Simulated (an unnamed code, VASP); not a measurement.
## Na2Hg in VASP and in the unnamed code

Contents of INCAR:

```
PREC = Accurate ; ENCUT = 600
EDIFF = 1E-7 ; ISMEAR = 0
SIGMA = 0.1 ; LREAL = False
LASPH = True ; NELM = 60
ALGO = Normal ; ISIF = 3
LWAVE = False ; LCHARG = False
GGA = PE ; IBRION = 2
NSW = 90 ; EDIFFG = -0.04
```

KPOINTS

```
regular mesh
0
Gamma
  6 6 2
```

The input POSCAR:

```
Na2Hg
1.0
    3.3981787300      0.0000000000      0.0000000000
   -1.6990893700      2.9429091100      0.0000000000
    0.0000000000      0.0000000000      7.6698062400
Na Hg
2 1
Direct
    0.3333333300      0.6666666700      0.8093705800
    0.6666666700      0.3333333300      0.1906294200
    0.0000000000      0.0000000000      0.0000000000
```

Input for the unnamed code:

```yaml
crystal:
  lattice:
    - [3.39817873, 0.0, 0.0]
    - [-1.69908937, 2.94290911, 0.0]
    - [0.0, 0.0, 7.66980624]
  atoms:
    - { symbol: Na, position: [0.33333333, 0.66666667, 0.80937058] }
    - { symbol: Na, position: [0.66666667, 0.33333333, 0.19062942] }
    - { symbol: Hg, position: [0.0, 0.0, 0.0] }
basis:
  ecutwfc: 420
kpoints:
  mp_grid: { grid: [6, 6, 2] }
hamiltonian:
  xc: pbe
scf:
  occupations: { method: gaussian, width: 0.1 }
  lower_state_search: "off"
output:
  forces: true
  stress: true
  eigenvalues: true
relax:
  adjacent_minimum: "off"
  f_tol: 0.04
  max_steps: 70
  cell: { stress_tol: 0.4 }
```

Alike in both runs: task relaxation of cell and atoms; functional PBE; k mesh 6 × 6 × 2; occupations gaussian, width 0.1 eV; no spin polarisation.

|  | VASP | unnamed code |
| --- | --- | --- |
| version | VASP 6.6.1 | unnamed code |
| potentials or method | VASP PAW PBE potentials, release 64 (Na_pv, Hg), cutoff 600 eV | scalar-relativistic, plane waves, PAW |
| valence electrons in the cell | 26 | 38 |

|  | VASP | unnamed code | unnamed code less VASP |
| --- | --- | --- | --- |
| gap on the k mesh at the Fermi level, each at its own relaxed structure (eV) | none | none | - |
| relaxed volume (Å³/atom) | 30.04 | 30.80 | +0.757 |
| relaxed cell length with the largest relative difference (Å) | 3.541 | 3.594 | +0.0527 |

A gap of «none» marks a metal or a gap that the smearing closes. VASP's potentials hold 26 valence electrons a cell and the unnamed code's 38, so a difference there can come from the potentials and not from the codes.

The k mesh is coarse, so the values compare programs but aren't converged. Spin-orbit coupling is off throughout. Noted on VASP's run: the volume moved by over 15 %.

Cost of the runs:

|  | VASP | unnamed code |
| --- | --- | --- |
| wall time | not given | 4.8 s |
| run on | 1 core | 1 thread |
| processor | Intel Xeon 6975P-C (Granite Rapids) | AMD EPYC 9R45 (Zen 5) |
| launch command | `mpirun -np 1 vasp_std > vasp.out` | `dft run input.yaml --threads 1 --pin off --max-ram 2560MiB --backend cpu --events-out ev --progress --plain --runs-dir out` |

Each time is that of a single run on a shared host, so it is rough. The unnamed code's time covers its whole relaxation, of 7 steps. The unnamed code was a development build. These times show the scale of the cost.
